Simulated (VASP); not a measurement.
A run of VASP 6.6.1 is set up as follows.

Contents of INCAR:

```
ALGO     = Normal         # electronic algorithm
DIPOL    = 0.5 0.5 0.500
EDIFF    = 1E-6           # SCF threshold, eV
EDIFFG   = -0.015         # ionic threshold
ENCUT    = 520            # plane-wave cutoff, eV
GGA      = PS             # functional
IBRION   = 2              # ionic algorithm
IDIPOL   = 3            
ISIF     = 2              # what is computed and relaxed
ISMEAR   = 0              # smearing method
KPAR     = 4            
LASPH    = True           # aspherical terms in the spheres
LCHARG   = False          # write CHGCAR
LDIPOL   = True         
LREAL    = False          # projectors in reciprocal space
LWAVE    = False          # write WAVECAR
NELM     = 100            # most SCF steps
NSW      = 90             # ionic steps
PREC     = Accurate       # precision mode
SIGMA    = 0.05           # smearing width, eV
```

KPOINTS

```
k-points
0
Gamma
  8 8 1
```

POSCAR

```
MgO
1.0
    2.9804294380      0.0000000000      0.0000000000
    0.0000000000      2.9804294380      0.0000000000
    0.0000000000      0.0000000000     28.6448912000
Mg O
7 7
Direct
    0.5000000000      0.5000000000      0.2792819126
    1.0000000000      0.0000000000      0.3528546084
    0.5000000000      0.5000000000      0.4264273042
    1.0000000000      0.0000000000      0.5000000000
    0.5000000000      0.5000000000      0.5735726958
    1.0000000000      0.0000000000      0.6471453916
    0.5000000000      0.5000000000      0.7207180874
    1.0000000000      0.0000000000      0.2792819126
    0.5000000000      0.5000000000      0.3528546084
    1.0000000000      0.0000000000      0.4264273042
    0.5000000000      0.5000000000      0.5000000000
    1.0000000000      0.0000000000      0.5735726958
    0.5000000000      0.5000000000      0.6471453916
    1.0000000000      0.0000000000      0.7207180874
```

Potentials or basis: VASP PAW PBE potentials, release 64 (Mg, O).

Launch:

```bash
$ cat potpaw_PBE.64/Mg/POTCAR potpaw_PBE.64/O/POTCAR > POTCAR
$ mpirun -np 4 vasp_std > vasp.out
```

Problem. Predict the band gap on the k mesh.

Solution. 3.73 eV.

Problem. What does it give for the energy gained by relaxing?

Solution. 1.5 meV/atom.

Forces in eV/Å, atoms in the order of the input:
```
Mg   0.000  0.000  0.005
Mg   0.000  0.000  0.004
Mg   0.000  0.000  0.000
Mg   0.000  0.000  0.000
Mg   0.000  0.000  0.000
Mg   0.000  0.000 -0.004
Mg   0.000  0.000 -0.005
O    0.000  0.000  0.005
O    0.000  0.000  0.002
O    0.000  0.000  0.006
O    0.000  0.000  0.000
O    0.000  0.000 -0.006
O    0.000  0.000 -0.002
O    0.000  0.000 -0.005
```

Caveat: the PAW data sets were made with another functional, which shifts forces and pressure a little.

Run time: the PBEsol relaxation behind this (14 atoms in its input) took 7.2 min (wall time) on 4 MPI ranks of virtual AMD Turin. The host was shared with other jobs.
